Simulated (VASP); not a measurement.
# CsSnI3 (Pm-3m) in VASP: single point with PBE

Aim: the single point of CsSnI3 with PBE.

Program: VASP 6.6.1. These are calculated values, not measurements. Logs are shortened: lines on timing, memory, paths and dates and some standing lists are left out, and cuts for length are marked.

### 1 The cell of the first run

It takes space group Pm-3m (No. 221, cubic). The conventional cell has a = 6.283 Å, b = 6.283 Å, c = 6.283 Å, α = 90.00°, β = 90.00°, γ = 90.00°. Within 5.8 Å of Cs (site symmetry m-3m) lie 12 I at 4.44 Å and 8 Sn at 5.44 Å. Within 4.1 Å of Sn (site symmetry m-3m) lie 6 I at 3.14 Å. Within 4.1 Å of I (site symmetry 4/mmm) lie 2 Sn at 3.14 Å.

### 2 Single point, PBE

INCAR

```
SYSTEM = CsSnI3
ALGO = Normal
EDIFF = 1E-6
ENCUT = 520
GGA = PE
ISIF = 2
ISMEAR = 0
LASPH = .TRUE.
LCHARG = .FALSE.
LREAL = .FALSE.
LWAVE = .FALSE.
NBANDS = 30
NELM = 60
PREC = Accurate
SIGMA = 0.05
```

KPOINTS

```
k-points
0
G
  6 6 6
  0 0 0
```

POSCAR

```
CsSnI3
1.0
    6.2831703419      0.0000000000      0.0000000000
    0.0000000000      6.2831703419      0.0000000000
    0.0000000000      0.0000000000      6.2831703419
Cs Sn I
1 1 3
Direct
    0.0000000000      0.0000000000      0.0000000000
    0.5000000000      0.5000000000      0.5000000000
    0.0000000000      0.5000000000      0.5000000000
    0.5000000000      0.0000000000      0.5000000000
    0.5000000000      0.5000000000      0.0000000000
```

Potentials or basis: VASP PAW PBE potentials, release 64 (Cs_sv, Sn_d, I).

Command:

```sh
$ cat potpaw_PBE.64/Cs_sv/POTCAR potpaw_PBE.64/Sn_d/POTCAR potpaw_PBE.64/I/POTCAR > POTCAR
$ mpirun -np 1 vasp_std > vasp.out
```

OUTCAR:

```text
SYSTEM = CsSnI3
   EDIFF = 1E-6
   ENCUT = 520
   GGA = PE
   ISIF = 2
   ISMEAR = 0
   LASPH = .TRUE.
   LREAL = .FALSE.
   NELM = 60
   PREC = Accurate

 ion  position               nearest neighbor table
   1  0.000  0.000  0.000-
   2  0.500  0.500  0.500-   3 3.14   4 3.14   5 3.14   5 3.14   4 3.14   3 3.14
   3  0.000  0.500  0.500-   2 3.14   2 3.14
   4  0.500  0.000  0.500-   2 3.14   2 3.14
   5  0.500  0.500  0.000-   2 3.14   2 3.14

  LATTYP: Found a simple cubic cell.
 ALAT       =     6.2831703419

  Lattice vectors:

 A1 = (   6.2831703419,   0.0000000000,   0.0000000000)
 A2 = (   0.0000000000,   6.2831703419,   0.0000000000)
 A3 = (   0.0000000000,   0.0000000000,   6.2831703419)

Analysis of symmetry for initial positions (statically):
=====================================================================
 Subroutine PRICEL returns:
 Original cell was already a primitive cell.

 Routine SETGRP: Setting up the symmetry group for a
 simple cubic supercell.

 Subroutine GETGRP returns: Found 48 space group operations
 (whereof 48 operations were pure point group operations)
 out of a pool of 48 trial point group operations.

The static configuration has the point symmetry O_h .

Analysis of symmetry for dynamics (positions and initial velocities):
=====================================================================
 Subroutine PRICEL returns:
 Original cell was already a primitive cell.

 Routine SETGRP: Setting up the symmetry group for a
 simple cubic supercell.

 Subroutine GETGRP returns: Found 48 space group operations
 (whereof 48 operations were pure point group operations)
 out of a pool of 48 trial point group operations.

The dynamic configuration has the point symmetry O_h .

 Subroutine INISYM returns: Found 48 space group operations
 (whereof 48 operations are pure point group operations),
 and found     1 'primitive' translations

----------------------------------------------------------------------------------------

                                     Primitive cell

  volume of cell :     248.0484

  direct lattice vectors                    reciprocal lattice vectors
     6.283170342  0.000000000  0.000000000     0.159155322  0.000000000  0.000000000
     0.000000000  6.283170342  0.000000000     0.000000000  0.159155322  0.000000000
     0.000000000  0.000000000  6.283170342     0.000000000  0.000000000  0.159155322

  length of vectors
     6.283170342  6.283170342  6.283170342     0.159155322  0.159155322  0.159155322

  position of ions in fractional coordinates (direct lattice)
     0.000000000  0.000000000  0.000000000
     0.500000000  0.500000000  0.500000000
     0.000000000  0.500000000  0.500000000
     0.500000000  0.000000000  0.500000000
     0.500000000  0.500000000  0.000000000

  ion indices of the primitive-cell ions
   primitive index   ion index
                 1           1
                 2           2
                 3           3
                 4           4
                 5           5

----------------------------------------------------------------------------------------

 KPOINTS: k-points

Automatic generation of k-mesh.
 Grid dimensions read from file:
 generate k-points for:    6    6    6

 Generating k-lattice:

  Cartesian coordinates                     Fractional coordinates (reciprocal lattice)
     0.026525887  0.000000000  0.000000000     0.166666667  0.000000000  0.000000000
     0.000000000  0.026525887  0.000000000     0.000000000  0.166666667  0.000000000
     0.000000000  0.000000000  0.026525887     0.000000000  0.000000000  0.166666667

  Length of vectors
     0.026525887  0.026525887  0.026525887

  Shift w.r.t. Gamma in fractional coordinates (k-lattice)
     0.000000000  0.000000000  0.000000000

 Subroutine IBZKPT returns following result:
 ===========================================

 Found     20 irreducible k-points:

 Following reciprocal coordinates:
            Coordinates               Weight
  0.000000  0.000000  0.000000      1.000000
  0.166667  0.000000  0.000000      6.000000
  0.333333  0.000000  0.000000      6.000000
  0.500000  0.000000  0.000000      3.000000
  0.166667  0.166667  0.000000     12.000000
  0.333333  0.166667  0.000000     24.000000
[... 12 lines left out ...]
  0.500000  0.500000  0.333333      6.000000
  0.500000  0.500000  0.500000      1.000000
   k-points           NKPTS =     20   k-points in BZ     NKDIM =     20   number of bands    NBANDS=     30
   number of dos      NEDOS =    301   number of ions     NIONS =      5
   total plane-waves  NPLWV = 110592
   dimension x,y,z NGX =    48 NGY =   48 NGZ =   48
   dimension x,y,z NGXF=    96 NGYF=   96 NGZF=   96
   ions per type =               1   1   3
   NGX,Y,Z   is equivalent  to a cutoff of  12.70, 12.70, 12.70 a.u.
   NGXF,Y,Z  is equivalent  to a cutoff of  25.40, 25.40, 25.40 a.u.
 SYSTEM =  CsSnI3
   PREC   = accura    normal or accurate (medium, high low for compatibility)
   ISTART =      0    job   : 0-new  1-cont  2-samecut
   ICHARG =      2    charge: 1-file 2-atom 10-const
   ISPIN  =      1    spin polarized calculation?
   LNONCOLLINEAR =      F non collinear calculations
   LSORBIT =      F    spin-orbit coupling
   LASPH  =      T    aspherical Exc in radial PAW
   ENCUT  =  520.0 eV  38.22 Ry    6.18 a.u.  11.68 11.68 11.68*2*pi/ulx,y,z
   NELM   =     60;   NELMIN=  2; NELMDL= -5     # of ELM steps
   EDIFF  = 0.1E-05   stopping-criterion for ELM
   LREAL  =      F    real-space projection
   EDIFFG = 0.1E-04   stopping-criterion for IOM
   NSW    =      0    number of steps for IOM
   IBRION =     -1    ionic relax: 0-MD 1-quasi-New 2-CG
   NFREE  =      0    steps in history (QN), initial steepest desc. (CG)
   ISIF   =      2    stress and relaxation
   ISYM   =      2    0-nonsym 1-usesym 2-fastsym
   POTIM  = 0.5000    time-step for ionic-motion
   TEBEG  =    0.0;   TEEND  =   0.0 temperature during run
   PSTRESS=    0.0 pullay stress
   NELECT =      44.0000    total number of electrons
   NUPDOWN=      -1.0000    fix difference up-down
   EMIN   =  10.00;   EMAX   =-10.00  energy-range for DOS
   EFERMI =   0.00;   METHOD = LEGACY
   ISMEAR =     0;   SIGMA  =   0.05  broadening in eV -4-tet -1-fermi 0-gaus
   EFERMI_NEDOS =   21; number of points for ismear=-14 and -15
   IALGO  =     38    algorithm
   IMIX   =      4    mixing-type and parameters
     AMIX     =   0.40;   BMIX     =  1.00
     AMIX_MAG =   1.60;   BMIX_MAG =  1.00
  volume/ion in A,a.u.               =      49.61       334.78
  Fermi-wavevector in a.u.,A,eV,Ry     =   0.919843  1.738251 11.512033  0.846111
  Thomas-Fermi vector in A             =   2.045082
   LORBIT       =      0    0 simple, 1 ext, 2 COOP (PROOUT), +10 PAW based schemes
   GGA     = PE    functional components
   LHFCALC =     F    Hartree Fock is set to
   AEXX    =    0.0000 exact exchange contribution
   IVDW    =     0    specifies the selected vdW correction
   LEPSILON=     F    determine dielectric tensor
   LRPA    =     F    only Hartree local field effects (RPA)
 non-spin polarized calculation
 Gauss-broadening in eV      SIGMA  =   0.05
  energy-cutoff  :      520.00
  volume of cell :      248.05
 maximum number of plane-waves:      6704
 NGX is ok and might be reduce to    48

 number of electron      43.9999981 magnetization

 Free energy of the ion-electron system (eV)
  ---------------------------------------------------
  ext. energy  EPLUGINS =         0.00000000
  ---------------------------------------------------
  free energy    TOTEN  =       -14.02992659 eV

  energy without entropy =      -14.02992659  energy(sigma->0) =      -14.02992659

 E-fermi :   2.6895     XC(G=0):  -7.3722

 val. band max:        2.4488482792   @ k =   0.5000   0.5000   0.5000
 cond. band min:       2.9188081623   @ k =   0.5000   0.5000   0.5000
 fundamental gap:      0.4699598831
 Fermi energy:         2.6894730576

 k-point     1 :       0.0000    0.0000    0.0000
  band No.  band energies     occupation
      1     -19.7294      2.00000
      2     -19.5566      2.00000
      3     -19.5566      2.00000
      4     -19.5411      2.00000
      5     -19.5411      2.00000
      6     -19.5411      2.00000
[... 22 lines left out ...]
     29       7.0765      0.00000
     30       7.0765      0.00000

 k-point     2 :       0.1667    0.0000    0.0000
  band No.  band energies     occupation
      1     -19.7293      2.00000
      2     -19.5566      2.00000
      3     -19.5563      2.00000
      4     -19.5411      2.00000
      5     -19.5411      2.00000
      6     -19.5411      2.00000
[... 22 lines left out ...]
     29       6.3281      0.00000
     30       7.0392      0.00000

 k-point     3 :       0.3333    0.0000    0.0000
  band No.  band energies     occupation
      1     -19.7292      2.00000
      2     -19.5566      2.00000
      3     -19.5557      2.00000
      4     -19.5412      2.00000
      5     -19.5412      2.00000
      6     -19.5411      2.00000
[... 22 lines left out ...]
     29       6.6959      0.00000
     30       7.2155      0.00000

 k-point     4 :       0.5000    0.0000    0.0000
  band No.  band energies     occupation
      1     -19.7291      2.00000
      2     -19.5566      2.00000
      3     -19.5554      2.00000
      4     -19.5412      2.00000
      5     -19.5412      2.00000
      6     -19.5411      2.00000
[... 484 lines left out ...]
     29       6.9033      0.00000
     30       7.4741      0.00000

 k-point    19 :       0.5000    0.5000    0.3333
  band No.  band energies     occupation
      1     -19.7286      2.00000
      2     -19.5551      2.00000
      3     -19.5548      2.00000
      4     -19.5414      2.00000
      5     -19.5413      2.00000
      6     -19.5413      2.00000
[... 22 lines left out ...]
     29       6.7390      0.00000
     30       7.6016      0.00000

 k-point    20 :       0.5000    0.5000    0.5000
  band No.  band energies     occupation
      1     -19.7285      2.00000
      2     -19.5548      2.00000
      3     -19.5548      2.00000
      4     -19.5414      2.00000
      5     -19.5414      2.00000
      6     -19.5414      2.00000
[... 22 lines left out ...]
     29       6.6170      0.00000
     30       7.7667      0.00000

------------------------ aborting loop because EDIFF is reached ----------------------------------------

  FORCE on cell =-STRESS in cart. coord.  units (eV):
  Direction    XX          YY          ZZ          XY          YZ          ZX
  --------------------------------------------------------------------------------------
  -------------------------------------------------------------------------------------
  Total        0.0227166      0.0227166      0.0227166      0.0000000      0.0000000      0.0000000
  in kB        0.1467293      0.1467293      0.1467293      0.0000000      0.0000000      0.0000000
  external PRESSURE =       0.1467293 kB  Pullay stress =       0.0000000 kB

 VOLUME and BASIS-vectors are now :
 -----------------------------------------------------------------------------
  energy-cutoff  :      520.00
  volume of cell :      248.05
      direct lattice vectors                 reciprocal lattice vectors
     6.283170342  0.000000000  0.000000000     0.159155322  0.000000000  0.000000000
     0.000000000  6.283170342  0.000000000     0.000000000  0.159155322  0.000000000
     0.000000000  0.000000000  6.283170342     0.000000000  0.000000000  0.159155322

 POSITION                                       TOTAL-FORCE (eV/Angst)
 -----------------------------------------------------------------------------------
      0.00000      0.00000      0.00000         0.000000      0.000000      0.000000
      3.14159      3.14159      3.14159         0.000000      0.000000      0.000000
      0.00000      3.14159      3.14159         0.000000      0.000000      0.000000
      3.14159      0.00000      3.14159         0.000000      0.000000      0.000000
      3.14159      3.14159      0.00000         0.000000      0.000000      0.000000
 -----------------------------------------------------------------------------------
    total drift:                                0.000000     -0.000000     -0.000000

  FREE ENERGIE OF THE ION-ELECTRON SYSTEM (eV)
  ---------------------------------------------------
  free  energy   TOTEN  =       -14.0299265864 eV

  energy  without entropy=      -14.0299265864  energy(sigma->0) =      -14.02992659
```

Wall time 79 s (1 thread of Intel Xeon 6975P-C (Granite Rapids), shared host); peak memory 0.4 GiB.

Results:

```yaml
Free_energy: -14.0299 eV
Pressure: 0.0 GPa
Band_gap_on_the_k_mesh: 0.47 eV
```

Levels at points of the mesh, in eV from the valence-band top:
```
           k point  band 18  band 19  band 20  band 21  band 22  band 23  band 24  band 25  band 26  band 27
(0.00, 0.00, 0.00)    -2.12    -2.12    -1.98    -1.98    -1.98     2.34     3.33     3.33     3.67     3.67
(0.50, 0.00, 0.00)    -2.35    -2.27    -2.09    -2.09    -1.46     1.21     3.82     4.06     4.30     4.30
(0.50, 0.50, 0.00)    -2.40    -2.40    -2.33    -1.58    -0.72     0.90     0.90     3.98     4.34     4.50
(0.50, 0.50, 0.50)    -2.32    -1.56    -1.56    -1.56     0.00     0.47     0.47     0.47     3.17     4.17
```

Caveat: semilocal functionals underestimate gaps, and a narrow one can read as zero; spin-orbit coupling is left out, which moves the levels of the heavy elements. A k mesh can miss the band edges.
